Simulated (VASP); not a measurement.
Here is a VASP 6.6.1 calculation.

Contents of INCAR:

```
SYSTEM = GaAs
PREC = Accurate
ENCUT = 500
EDIFF = 1E-6
ISMEAR = 0
SIGMA = 0.01
LREAL = .False.
LASPH = .True.
NELM = 120
ALGO = Normal
ISIF = 2
LWAVE = .False.
LCHARG = .False.
GGA = PE
NBANDS = 16
GGA_COMPAT = .False.
```

Contents of KPOINTS:

```
regular mesh
0
Gamma
  10 10 10
  0 0 0
```

Contents of POSCAR:

```
GaAs
1.0
    0.0000000000      2.8725648354      2.8725648354
    2.8725648354      0.0000000000      2.8725648354
    2.8725648354      2.8725648354      0.0000000000
Ga As
1 1
Direct
    0.0000000000      0.0000000000      0.0000000000
    0.2500000000      0.2500000000      0.2500000000
```

Potentials or basis: VASP PAW PBE potentials, release 64 (Ga_d, As).

The run is started by

```console
$ cat potpaw_PBE.64/Ga_d/POTCAR potpaw_PBE.64/As/POTCAR > POTCAR
$ mpirun -np 1 vasp_std > vasp.out
```

Task: Predict the pressure.

Result: 0.1 GPa.

Task: What does it give for the band gap on the k mesh?

Result: 0.16 eV.

Caveat: semilocal functionals underestimate gaps, and a narrow one can read as zero.

The PBE single point behind this (2 atoms in its input) took 75 s on one MPI rank of Intel Xeon 8481C. The host was shared, so the time is rough.
